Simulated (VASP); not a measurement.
Crystal: SnO2.

```
Sn O
1.0
     4.90000    0.00000    0.00000
     0.00000    4.90000    0.00000
     0.00000    0.00000    3.10000
Sn O
2 4
Direct
  0.00000 0.00000 0.00000
  0.50000 0.50000 0.50000
  0.29000 0.29000 0.00000
  0.71000 0.71000 0.00000
  0.21000 0.79000 0.50000
  0.79000 0.21000 0.50000
```

| Property | Result |
| --- | --- |
| Program | VASP 6.6.1 |
| Task | relaxation of cell and atoms |
| Functional | PBE |
| Potentials or basis | VASP PAW PBE potentials, release 64 (Sn_d, O) |
| Cutoff | 600 eV |
| k mesh | 3 × 3 × 5 |
| Occupations | fermi-dirac, width 0.02 eV |
| Spin | no spin polarisation |

At the start: pressure 2.8 GPa; volume 12.41 Å³/atom.

**Question.** How do energy, volume and symmetry change on relaxing?

**Answer.** Over 7 steps the energy falls by 93.1 meV/atom and the volume is 12.60 Å³/atom (+1.5 %); space group P4_2/mnm (No. 136, to 0.1 Å) before and after.

Step by step:
| step | energy change (eV) | largest force (eV/Å) | pressure (GPa) | volume (Å³) |
| --- | --- | --- | --- | --- |
| 1 | 0.0000 | 1.9518 | 2.81 | 74.43 |
| 2 | -0.5230 | 0.4029 | -2.51 | 76.77 |
| 3 | -0.5384 | 0.0766 | -3.24 | 77.24 |
| 4 | -0.5392 | 0.2820 | 3.47 | 74.43 |
| 5 | -0.5552 | 0.0995 | 0.02 | 75.80 |
| 6 | -0.5585 | 0.0188 | 0.02 | 75.63 |
| 7 | -0.5586 | 0.0041 | 0.03 | 75.58 |

Final structure:
```
CELL_PARAMETERS angstrom
4.82929 0.00000 0.00000
0.00000 4.82929 0.00000
0.00000 0.00000 3.24078
ATOMIC_POSITIONS crystal
Sn 0.00000 0.00000 0.00000
Sn 0.50000 0.50000 0.50000
O 0.30649 0.30649 0.00000
O 0.69351 0.69351 0.00000
O 0.19351 0.80649 0.50000
O 0.80649 0.19351 0.50000
```

Caveat: the k points lie up to 0.43 Å⁻¹ apart in the final cell.

Cost: the PBE cell relaxation behind this (6 atoms in its input) took 1.9 min on one MPI rank of Intel Xeon 8481C. Launch command: `mpirun -np 1 vasp_std > vasp.out`. The host was shared with other jobs.
